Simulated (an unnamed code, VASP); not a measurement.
Yb in VASP and in the unnamed code

Contents of POSCAR:

```
Yb
1.0
    0.0000000000      2.6096620394      2.6096620394
    2.6096620394      0.0000000000      2.6096620394
    2.6096620394      2.6096620394      0.0000000000
Yb
1
Direct
    0.0000000000      0.0000000000      0.0000000000
```

INCAR.step1

```
PREC = Accurate
ENCUT = 520
ISMEAR = 0
SIGMA = 0.3
LREAL = False
LASPH = True
NELM = 80
NBANDS = 18
GGA = PE
ALGO = Normal
EDIFF = 1E-4
LWAVE = True
LCHARG = False
```

INCAR.step2

```
PREC = Accurate
ENCUT = 520
EDIFF = 1E-6
ISMEAR = 0
SIGMA = 0.3
LREAL = False
LASPH = True
NELM = 80
ALGO = Normal
ISIF = 2
LWAVE = False
LCHARG = False
METAGGA = R2SCAN
LMIXTAU = True
NBANDS = 18
ISTART = 1
```

The input KPOINTS:

```
Automatic mesh
0
Gamma
  10 10 10
```

Input for the unnamed code:

```yaml
crystal:
  lattice:
    - [0.0, 2.6096620394, 2.6096620394]
    - [2.6096620394, 0.0, 2.6096620394]
    - [2.6096620394, 2.6096620394, 0.0]
  atoms:
    - { symbol: Yb, position: [0.0, 0.0, 0.0] }
hamiltonian:
  xc: r2scan
  pseudopotentials:
    kind: paw
    paw:
      Yb: "pseudopotentials/Yb.paw"
basis:
  ecutwfc: 500
  fft_grid_basis: typed
kpoints:
  mp_grid: { grid: [10, 10, 10], shift: [0, 0, 0] }
magnetization:
  spin_polarized: false
scf:
  occupations: { method: gaussian, width: 0.3 }
  lower_state_search: "off"
output:
  stress: true
```

Alike in both runs: task single point; functional r2SCAN; k mesh 10 × 10 × 10; occupations gaussian, width 0.3 eV; no spin polarisation.

|  | VASP | unnamed code |
| --- | --- | --- |
| version | VASP 6.6.1 | unnamed code |
| potentials or method | VASP PAW PBE potentials, release 64 (Yb) | plane waves (500 eV) with PAW, scalar-relativistic |
| plane-wave cutoff (eV) | 520 | 500 |
| valence electrons in the cell | 24 | 24 |

The unnamed code gave:

| Property | Result |
| --- | --- |
| pressure (GPa) | 0.0 |

**Question.** Which values does VASP return?

**Answer.** Pressure (GPa): 1.0.

VASP's potentials were made for PBE, not for r2SCAN. The functional is the same, so the differences come from potentials, cutoffs and numerics.

Spin-orbit coupling is off throughout.

Cost of the runs:

- unnamed code: 3.2 s of wall time on 2 threads of an Arm Neoverse V2, started by `dft run input.yaml --threads 2 --pin off --max-ram 5120MiB --backend cpu --events-out ev --progress --plain --runs-dir out`.

Each run was timed once on a shared host, so it is rough. A time includes anything else that the run computed. The unnamed code was a development build.
